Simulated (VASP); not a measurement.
A run of VASP 6.6.1 is set up as follows.

File POSCAR:

```
Si
1.0
    2.7154700000     -2.7154700000      0.0000000000
    2.7154700000      0.0000000000     -2.7154700000
    8.5988073020      3.8470063490      3.8470063490
Si
6
Direct
    0.3507319433      0.3507319433      0.5416333333
    0.8784986100     -0.1215013900      0.2083000000
   -0.1770347233     -0.1770347233      0.8749666667
    0.2049069433      0.2049069433      0.7916333333
    0.7326736100      0.7326736100      0.4583000000
    0.2604402767      0.2604402767      0.1249666667
```

The input INCAR.step1:

```
PREC     = Accurate       # precision mode
ENCUT    = 520            # plane-wave cutoff, eV
ISMEAR   = 0              # smearing method
SIGMA    = 0.05           # smearing width, eV
LREAL    = False          # projectors in reciprocal space
LASPH    = True           # aspherical terms in the spheres
NELM     = 60             # most SCF steps
NBANDS   = 21             # bands
GGA      = PE             # functional
ALGO     = Normal         # electronic algorithm
EDIFF    = 1E-4           # SCF threshold, eV
LWAVE    = True           # write WAVECAR
LCHARG   = False          # write CHGCAR
```

The input INCAR.step2:

```
PREC     = Accurate       # precision mode
ENCUT    = 520            # plane-wave cutoff, eV
EDIFF    = 1E-7           # SCF threshold, eV
ISMEAR   = 0              # smearing method
SIGMA    = 0.05           # smearing width, eV
LREAL    = False          # projectors in reciprocal space
LASPH    = True           # aspherical terms in the spheres
NELM     = 60             # most SCF steps
ALGO     = Normal         # electronic algorithm
ISIF     = 2              # what is computed and relaxed
LWAVE    = False          # write WAVECAR
LCHARG   = True           # write CHGCAR
METAGGA  = R2SCAN         # meta-GGA
LMIXTAU  = True         
LELF     = True           # ELF
LVHAR    = True         
NBANDS   = 21             # bands
ISTART   = 1
```

Contents of KPOINTS:

```
regular mesh
0
Gamma
  8 8 3
```

Potentials or basis: VASP PAW PBE potentials, release 64 (Si).

The run is started by

```bash
$ cat potpaw_PBE.64/Si/POTCAR > POTCAR
$ cp INCAR.step1 INCAR
$ mpirun -np 1 vasp_std > vasp.out
$ cp INCAR.step2 INCAR
$ mpirun -np 1 vasp_std > vasp.out
```

(1) Estimate the largest force.

(2) Predict the band gap on the k mesh.

(3) Predict the pressure.

Answers

(1) 0.483 eV/Å.

(2) zero (bands 12 and 13 overlap by 1.11 eV).

(3) -1.5 GPa.

Caveat: the cell differs from its parent crystal (the part above a cut slid along it); the PAW data sets were made with another functional, which shifts forces and pressure a little.

The r2SCAN single point behind this (6 atoms in its input) took 13 min on one MPI rank of virtual AMD Turin. The host was shared with other jobs, which can slow a run.
